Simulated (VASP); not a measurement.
Runs of VASP 6.6.1 on Pt. The structure is that of space group Fm-3m (No. 225), or close to it. The cells are those of the table. 

```tsv
level	cell	cutoff (eV)	gap on the mesh (eV)	pressure (GPa)
r2SCAN	a = 2.786 Å, angles 60.0°, 1 atom	550	none	0.8
RPBE	a = 2.823 Å, angles 60.0°, 1 atom	500	none	(a)
revPBE+D3(BJ)	a = 2.763 Å, angles 60.0°, 1 atom	500	none	-0.5
PBE+D3(BJ)	a = 2.778 Å, angles 60.0°, 1 atom	500	none	-0.5
```

Alike in all rows: task single point; potentials or basis VASP PAW PBE potentials, release 64 (Pt); no spin polarisation; k mesh 12 × 12 × 12; smearing methfessel-paxton 0.1 eV.

Question: Fill in the values left out.

Answer: (a) -0.4.

Caveats: spin-orbit coupling is left out, which moves the levels of the heavy elements; the PAW data sets were made with another functional, which shifts forces and pressure a little (at least some runs); the dispersion term is far too large for a dense solid, which distorts pressure and volume (at least some runs).

A k mesh can miss the band edges, and the runs leave out spin-orbit coupling on Pt.

A gap of «none» marks levels without a gap at the run's occupations.

Wall-clock times: PBE+D3(BJ) single point, 7.1 s; revPBE+D3(BJ) single point, 7.9 s; RPBE single point, 12 s; r2SCAN single point, 54 s. They ran on one MPI rank of Intel Xeon 8481C. Launch command: `mpirun -np 1 vasp_std > vasp.out`. The times give a sense of scale, and aren't a controlled comparison. The hosts were shared with other jobs, which can slow a run.
